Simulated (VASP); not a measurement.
# WC (P-6m2) in VASP: single point with PBE

Aim: the single point of WC with PBE.

Program: VASP 6.6.1. These are calculated values, not measurements. Logs are shortened: lines on timing, memory, paths and dates and some standing lists are left out, and cuts for length are marked.

## (1) The cell of the first run

Symmetry: P-6m2, No. 187, hexagonal system. The conventional cell has a = 2.922 Å, b = 2.922 Å, c = 2.847 Å, α = 90.00°, β = 90.00°, γ = 120.00°. Within 3.0 Å of W (site symmetry -6m2) lie 6 C at 2.21 Å and 8 W at 2.85 to 2.92 Å. C (site symmetry -6m2) has 6 W at 2.21 Å and 8 C at 2.85 to 2.92 Å within 3.0 Å.

## (2) Single point, PBE

INCAR reads:

```
  PREC = Accurate
  ENCUT = 600
  EDIFF = 1E-6
  ISMEAR = 0
  SIGMA = 0.1
  LREAL = False
  LASPH = True
  NELM = 120
  ALGO = Normal
  ISIF = 2
  LWAVE = False
  LCHARG = True
  GGA = PE
  LELF = True
  LVHAR = True
  NBANDS = 16
  GGA_COMPAT = False
```

KPOINTS reads:

```
Automatic mesh
0
Gamma
  18 18 14
```

POSCAR reads:

```
WC
1.0
    2.9217663846      0.0000000000      0.0000000000
   -1.4608831923      2.5303239129      0.0000000000
    0.0000000000      0.0000000000      2.8470781689
W C
1 1
Direct
    0.0000000000      0.0000000000      0.0000000000
    0.6666666667      0.3333333333      0.5000000000
```

Potentials or basis: VASP PAW PBE potentials, release 64 (W_sv, C).

On the command line:

```sh
$ cat potpaw_PBE.64/W_sv/POTCAR potpaw_PBE.64/C/POTCAR > POTCAR
$ mpirun -np 1 vasp_std > vasp.out
```

OUTCAR:

```text
PREC = Accurate
   ENCUT = 600
   EDIFF = 1E-6
   ISMEAR = 0
   LREAL = False
   LASPH = True
   NELM = 120
   ISIF = 2
   GGA = PE

 ion  position               nearest neighbor table
   1  0.000  0.000  0.000-   2 2.21   2 2.21   2 2.21   2 2.21   2 2.21   2 2.21
   2  0.667  0.333  0.500-   1 2.21   1 2.21   1 2.21   1 2.21   1 2.21   1 2.21

  LATTYP: Found a hexagonal cell.
 ALAT       =     2.9217663846
 C/A-ratio  =     0.9744373075

  Lattice vectors:

 A1 = (   2.9217663846,   0.0000000000,   0.0000000000)
 A2 = (  -1.4608831923,   2.5303239129,   0.0000000000)
 A3 = (   0.0000000000,   0.0000000000,   2.8470781689)

Analysis of symmetry for initial positions (statically):
=====================================================================
 Subroutine PRICEL returns:
 Original cell was already a primitive cell.

 Routine SETGRP: Setting up the symmetry group for a
 hexagonal supercell.

 Subroutine GETGRP returns: Found 12 space group operations
 (whereof 12 operations were pure point group operations)
 out of a pool of 24 trial point group operations.

The static configuration has the point symmetry D_3h.

Analysis of symmetry for dynamics (positions and initial velocities):
=====================================================================
 Subroutine PRICEL returns:
 Original cell was already a primitive cell.

 Routine SETGRP: Setting up the symmetry group for a
 hexagonal supercell.

 Subroutine GETGRP returns: Found 12 space group operations
 (whereof 12 operations were pure point group operations)
 out of a pool of 24 trial point group operations.

The dynamic configuration has the point symmetry D_3h.

 Subroutine INISYM returns: Found 12 space group operations
 (whereof 12 operations are pure point group operations),
 and found     1 'primitive' translations

----------------------------------------------------------------------------------------

                                     Primitive cell

  volume of cell :      21.0485

  direct lattice vectors                    reciprocal lattice vectors
     2.921766385  0.000000000  0.000000000     0.342258712  0.197603160  0.000000000
    -1.460883192  2.530323913  0.000000000     0.000000000  0.395206319  0.000000000
     0.000000000  0.000000000  2.847078169     0.000000000  0.000000000  0.351237283

  length of vectors
     2.921766385  2.921766385  2.847078169     0.395206319  0.395206319  0.351237283

  position of ions in fractional coordinates (direct lattice)
     0.000000000  0.000000000  0.000000000
[... 72 lines left out ...]
   ISPIN  =      1    spin polarized calculation?
   LNONCOLLINEAR =      F non collinear calculations
   LSORBIT =      F    spin-orbit coupling
   LASPH  =      T    aspherical Exc in radial PAW
   ENCUT  =  600.0 eV  44.10 Ry    6.64 a.u.   5.84  5.84  5.69*2*pi/ulx,y,z
   NELM   =    120;   NELMIN=  2; NELMDL= -5     # of ELM steps
   EDIFF  = 0.1E-05   stopping-criterion for ELM
   LREAL  =      F    real-space projection
[... 7 lines left out ...]
   TEBEG  =    0.0;   TEEND  =   0.0 temperature during run
   PSTRESS=    0.0 pullay stress
   NELECT =      18.0000    total number of electrons
   NUPDOWN=      -1.0000    fix difference up-down
   EMIN   =  10.00;   EMAX   =-10.00  energy-range for DOS
   EFERMI =   0.00;   METHOD = LEGACY
   ISMEAR =     0;   SIGMA  =   0.10  broadening in eV -4-tet -1-fermi 0-gaus
   EFERMI_NEDOS =   21; number of points for ismear=-14 and -15
   IALGO  =     38    algorithm
   IMIX   =      4    mixing-type and parameters
     AMIX     =   0.40;   BMIX     =  1.00
     AMIX_MAG =   1.60;   BMIX_MAG =  1.00
  volume/ion in A,a.u.               =      10.52        71.02
  Fermi-wavevector in a.u.,A,eV,Ry     =   1.553908  2.936461 32.853041  2.414630
  Thomas-Fermi vector in A             =   2.658071
   LORBIT       =      0    0 simple, 1 ext, 2 COOP (PROOUT), +10 PAW based schemes
   GGA     = PE    functional components
   LHFCALC =     F    Hartree Fock is set to
   AEXX    =    0.0000 exact exchange contribution
   IVDW    =     0    specifies the selected vdW correction
   LEPSILON=     F    determine dielectric tensor
   LRPA    =     F    only Hartree local field effects (RPA)
 non-spin polarized calculation
 Gauss-broadening in eV      SIGMA  =   0.10
  energy-cutoff  :      600.00
  volume of cell :       21.05
 maximum number of plane-waves:       720
 NGX is ok and might be reduce to    24

 number of electron      18.0000000 magnetization

 Free energy of the ion-electron system (eV)
  ---------------------------------------------------
  ext. energy  EPLUGINS =         0.00000000
  ---------------------------------------------------
  free energy    TOTEN  =       -22.45083595 eV

  energy without entropy =      -22.44944307  energy(sigma->0) =      -22.45013951

 E-fermi :  10.8649     XC(G=0): -13.7207

 val. band max:       10.8561459073   @ k =   0.4444   0.0000   0.5000
 cond. band min:      10.8753502842   @ k =   0.4444   0.0556   0.4286
 fundamental gap:      0.0192043769
 Fermi energy:        10.8648653089

 k-point     1 :       0.0000    0.0000    0.0000
  band No.  band energies     occupation
      1     -63.1573      2.00000
      2     -27.1337      2.00000
      3     -27.0433      2.00000
      4     -27.0433      2.00000
      5      -3.4649      2.00000
      6       6.6466      2.00000
[... 433 lines left out ...]
      3     -27.2756      2.00000
      4     -27.0291      2.00000
      5      -0.1457      2.00000
      6       4.0748      2.00000
[... 8 lines left out ...]
     15      24.4775      0.00000
     16      28.2058      0.00000

 [... further k-points ...]

------------------------ aborting loop because EDIFF is reached ----------------------------------------

  FORCE on cell =-STRESS in cart. coord.  units (eV):
  Direction    XX          YY          ZZ          XY          YZ          ZX
  --------------------------------------------------------------------------------------
  -------------------------------------------------------------------------------------
  Total        0.1156043      0.1156043      0.1531464      0.0000000      0.0000000      0.0000000
  in kB        8.7996134      8.7996134     11.6572598      0.0000000      0.0000000      0.0000000
  external PRESSURE =       9.7521622 kB  Pullay stress =       0.0000000 kB

 VOLUME and BASIS-vectors are now :
 -----------------------------------------------------------------------------
  energy-cutoff  :      600.00
  volume of cell :       21.05
      direct lattice vectors                 reciprocal lattice vectors
     2.921766385  0.000000000  0.000000000     0.342258712  0.197603160  0.000000000
    -1.460883192  2.530323913  0.000000000     0.000000000  0.395206319  0.000000000
     0.000000000  0.000000000  2.847078169     0.000000000  0.000000000  0.351237283

 POSITION                                       TOTAL-FORCE (eV/Angst)
 -----------------------------------------------------------------------------------
      0.00000      0.00000      0.00000         0.000000      0.000000      0.000000
      1.46088      0.84344      1.42354        -0.000000     -0.000000      0.000000
 -----------------------------------------------------------------------------------
    total drift:                                0.000000     -0.000000      0.000000

  FREE ENERGIE OF THE ION-ELECTRON SYSTEM (eV)
  ---------------------------------------------------
  free  energy   TOTEN  =       -22.4508359472 eV

  energy  without entropy=      -22.4494430669  energy(sigma->0) =      -22.45013951
```

OSZICAR:

```text
N       E                     dE             d eps       ncg     rms          rms(c)
DAV:   1     0.119929833698E+03    0.11993E+03   -0.10184E+04  9480   0.138E+03
DAV:   2    -0.219544678178E+02   -0.14188E+03   -0.13731E+03 11184   0.361E+02
DAV:   3    -0.255114769624E+02   -0.35570E+01   -0.35430E+01 10712   0.531E+01
DAV:   4    -0.255314718578E+02   -0.19995E-01   -0.19994E-01 12184   0.448E+00
DAV:   5    -0.255316242696E+02   -0.15241E-03   -0.15241E-03 10656   0.375E-01    0.315E+01
DAV:   6    -0.225396684044E+02    0.29920E+01   -0.58362E+00 11512   0.259E+01    0.814E+00
DAV:   7    -0.224793088688E+02    0.60360E-01   -0.43678E-01  9936   0.511E+00    0.605E+00
DAV:   8    -0.224520737673E+02    0.27235E-01   -0.67600E-02 10648   0.224E+00    0.105E+00
DAV:   9    -0.224509051008E+02    0.11687E-02   -0.30846E-03 10496   0.445E-01    0.125E-01
DAV:  10    -0.224508372995E+02    0.67801E-04   -0.31072E-04 11408   0.199E-01    0.609E-02
DAV:  11    -0.224508366682E+02    0.63134E-06   -0.11836E-05 10768   0.317E-02    0.998E-03
DAV:  12    -0.224508359472E+02    0.72093E-06   -0.26191E-06 10360   0.151E-02
   1 F= -.22450836E+02 E0= -.22450140E+02  d E =-.139288E-02
```

Run time: 77 s. Hardware: 1 thread of Intel Xeon (Emerald Rapids), shared host; peak memory 0.24 GiB.

What came out:

```yaml
Free_energy: -22.4508 eV
Pressure: 1.0 GPa
Band_gap_on_the_k_mesh: zero (bands 9 and 10 overlap by 1.20 eV)
```

Caveat: spin-orbit coupling is left out, which moves the levels of the heavy elements.
